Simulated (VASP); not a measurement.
Crystal: Tm3F.

```
Tm F
1.0
     3.19032    0.00000    0.00000
     0.00000    4.46032    0.00000
     0.00000    0.00000    6.25202
Tm F
3 1
Cartesian
  0.0000 0.0000 3.1260
  1.5952 2.2302 4.7136
  1.5952 2.2302 1.5385
  0.0000 0.0000 0.0000
```

The cell was generated, and may not be a known phase.

- Program: VASP 6.6.1
- Task: relaxation of cell and atoms
- Functional: PBE
- Potentials or basis: VASP PAW PBE potentials, release 64 (Tm_3, F), 4f in core
- Cutoff: 600 eV
- k mesh: 6 × 4 × 4
- Occupations: gaussian, width 0.1 eV
- Spin: no spin polarisation

At the start: pressure 7.4 GPa; volume 22.24 Å³/atom.

**Question.** How do energy, volume and symmetry change on relaxing?

**Answer.** Over 28 steps the energy falls by 475.7 meV/atom and the volume is 23.43 Å³/atom (+5.4 %); space group Pmmm (No. 47, to 0.1 Å) before, P4/mmm (No. 123, to 0.1 Å).

Step by step:
```
step  energy change (eV)  largest force (eV/Å)  pressure (GPa)  volume (Å³)
   1              0.0000                0.4541            7.43        88.97
   2             -0.4057                0.2237            0.41       102.85
   3             -0.4155                0.3480           -1.01       106.89
   4             -0.4167                0.3223           -0.71       105.98
   5             -0.4933                0.1516           -0.59       105.90
   6             -0.6085                0.3788           -0.06       105.19
   7             -0.5069                1.1833            1.62       101.55
   8             -0.6315                0.6398            0.28       104.61
   9             -0.7006                0.6148           -0.18       104.96
  10             -0.8046                0.6835           -1.16       105.23
  11             -0.8947                0.7583           -1.03       104.20
  12             -1.0939                0.9252           -0.38       100.45
  13             -0.4021                0.4486            1.10        90.18
  14             -1.1447                0.9584           -0.42        99.39
  15             -1.0662                0.7288            0.21        95.12
  16             -1.1691                0.9544           -0.27        98.10
  17             -1.3020                0.8158           -0.51        97.33
  18             -1.4779                0.4821           -0.98        95.60
  19             -1.3216                0.0440           -1.31        91.39
  20             -1.5098                0.3075           -1.19        94.70
  21             -1.6514                0.3008           -0.74        93.94
  22             -1.8603                0.2197            1.11        91.38
  23             -1.8693                0.1912            1.64        90.68
  24             -1.8691                0.1839            1.77        90.50
  25             -1.8882                0.1196            0.85        92.01
  26             -1.8981                0.0364           -0.36        94.14
  27             -1.9013                0.0291           -0.18        93.96
  28             -1.9026                0.0204            0.03        93.73
```

Final structure:
```
CELL_PARAMETERS angstrom
3.32960 0.00000 0.00000
0.00000 3.33670 0.00000
0.00000 0.00000 8.43674
ATOMIC_POSITIONS crystal
Tm 0.00000 0.00000 0.50000
Tm 0.50000 0.50000 0.79151
Tm 0.50000 0.50000 0.20849
F 0.00000 0.00000 0.00000
```

Caveat: a cell axis changed by over 15 % at a fixed basis, so the end point is rough; the run has no spin polarisation.

Time and hardware: the PBE cell relaxation behind this (4 atoms in its input) took 19 min on one MPI rank of AMD EPYC 9R45 (Zen 5). Command: `mpirun -np 1 vasp_std > vasp.out`. The host was shared with other jobs, which can slow a run.
